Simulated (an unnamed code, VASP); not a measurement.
**LiSe3: VASP beside the unnamed code**

File INCAR:

```
ALGO = Normal ; EDIFF = 1E-6
EDIFFG = -0.04 ; ENCUT = 600
GGA = PE ; IBRION = 2
ISIF = 3 ; ISMEAR = 0
LASPH = T ; LCHARG = F
LREAL = F ; LWAVE = F
NELM = 60 ; NSW = 90
PREC = Accurate ; SIGMA = 0.1
```

KPOINTS

```
k-points
0
Gamma
  3 3 4
```

Contents of POSCAR:

```
LiSe3
1.0
    5.8379175200      0.0000000000      0.0000000000
   -2.9189587600      5.0557848700      0.0000000000
    0.0000000000      0.0000000000      5.9659917000
Li Se
1 3
Direct
    0.0000000000      0.0000000000      0.5000000000
    0.6666666700      0.3333333300      0.7129541300
    0.6666666700      0.3333333300      0.2870458700
    0.6666666700      0.3333333300      0.0000000000
```

Input for the unnamed code:

```yaml
crystal:
  lattice:
    - [5.83791752, 0.0, 0.0]
    - [-2.91895876, 5.05578487, 0.0]
    - [0.0, 0.0, 5.9659917]
  atoms:
    - { symbol: Li, position: [0.0, 0.0, 0.5] }
    - { symbol: Se, position: [0.66666667, 0.33333333, 0.71295413] }
    - { symbol: Se, position: [0.66666667, 0.33333333, 0.28704587] }
    - { symbol: Se, position: [0.66666667, 0.33333333, 0.0] }
basis:
  ecutwfc: 420
kpoints:
  mp_grid: { grid: [3, 3, 4] }
hamiltonian:
  xc: pbe
scf:
  occupations: { method: gaussian, width: 0.1 }
  lower_state_search: "off"
output:
  forces: true
  stress: true
  eigenvalues: true
relax:
  adjacent_minimum: "off"
  f_tol: 0.04
  max_steps: 70
  cell: { stress_tol: 0.4 }
```

Alike in both runs: task relaxation of cell and atoms; functional PBE; k mesh 3 × 3 × 4; occupations gaussian, width 0.1 eV; no spin polarisation.

|  | VASP | unnamed code |
| --- | --- | --- |
| version | VASP 6.6.1 | unnamed code |
| potentials or method | VASP PAW PBE potentials, release 64 (Li_sv, Se), cutoff 600 eV | scalar-relativistic, plane waves, PAW |
| valence electrons in the cell | 21 | 51 |

VASP gave:

| Quantity | Value |
| --- | --- |
| gap on the k mesh at the Fermi level, each at its own relaxed structure (eV) | none |
| relaxed volume (Å³/atom) | 22.56 |
| relaxed cell length with the largest relative difference (Å) | 3.633 |

Question: Estimate the unnamed code's values.

Answer: gap on the k mesh at the Fermi level, each at its own relaxed structure (eV): none; relaxed volume (Å³/atom): 22.37; relaxed cell length with the largest relative difference (Å): 3.616.

A gap of «none» marks a metal or a gap that the smearing closes. VASP's potentials hold 21 valence electrons a cell and the unnamed code's 51, so a difference there can come from the potentials and not from the codes.

The k mesh is coarse, so the values compare programs but aren't converged. Noted on VASP's run: the cutoff is short for stress, so the pressure is rough; the volume moved by over 15 %.

Run times:

|  | VASP | unnamed code |
| --- | --- | --- |
| wall time | not given | 74 s |
| run on | 1 core | 1 thread |
| processor | Intel Xeon 6975P-C (Granite Rapids) | AMD EPYC 7B13 (Zen 3) |
| launch command | `mpirun -np 1 vasp_std > vasp.out` | `dft run input.yaml --threads 1 --pin off --max-ram 2560MiB --backend cpu --events-out ev --progress --plain --runs-dir out` |

Each time is that of a single run on a host shared with other jobs, which can slow it. The unnamed code's time covers its whole relaxation, of 19 steps. The unnamed code was a development build.
